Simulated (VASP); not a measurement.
## Ge2SbO3: single point with PBE

Crystal: Ge2SbO3.

```
Ge Sb O
1.0
     4.17973    0.00000    0.00000
     0.00000    4.17973    0.00000
     0.00000    0.00000    5.49446
Ge Sb O
2 1 3
Direct
  0.00000 0.00000 0.50000
  0.50000 0.50000 0.50000
  0.00000 0.00000 0.00000
  0.50000 0.50000 0.00000
  0.00000 0.50000 0.50000
  0.50000 0.00000 0.50000
```

The cell was generated, and may not be a known phase.

```yaml
Program: VASP 6.6.1
Task: single point
Functional: PBE
Potentials_or_basis: VASP PAW PBE potentials, release 64 (Ge_d, Sb, O)
Cutoff: 520 eV
k_mesh: 4 × 4 × 4
Occupations: gaussian, width 0.1 eV
Spin: no spin polarisation
```

| Item | Value |
| --- | --- |
| Pressure | 0.1 GPa |
| Band gap on the k mesh | zero (an odd number of electrons rules out a gap without spin polarisation) |

Stress tensor (GPa, compression positive):
```
 0.15  0.00  0.00
 0.00  0.15  0.00
 0.00  0.00 -0.05
```

Levels at points of the mesh, in eV from the Fermi level:
```csv
k point,band 24,band 25,band 26,band 27,band 28,band 29
"(0.00, 0.00, 0.00)",-2.63,-2.22,-1.47,1.86,1.86,4.55
"(0.50, 0.00, 0.00)",-1.85,-1.31,-0.44,-0.30,0.79,3.68
"(0.50, 0.50, 0.00)",-3.03,0.90,0.90,1.36,1.38,2.76
"(0.00, 0.00, 0.50)",-2.75,-1.46,1.66,1.66,1.71,2.85
"(0.50, 0.00, 0.50)",-1.83,-0.51,0.24,0.57,2.46,2.48
"(0.50, 0.50, 0.50)",-1.38,1.00,1.44,1.44,1.61,1.61
```

Wall time 34 s on 1 thread of AMD EPYC 9R45 96-Core Processor (Zen 5), with other jobs on the host, peak memory 0.19 GiB.

Caveat: the k points lie up to 0.38 Å⁻¹ apart, too coarse for converged energies and pressures of a metal; spin-orbit coupling is left out, which moves the levels of the heavy elements; an odd number of electrons without spin polarisation forces a metal; a magnetic or distorted state may lie lower.
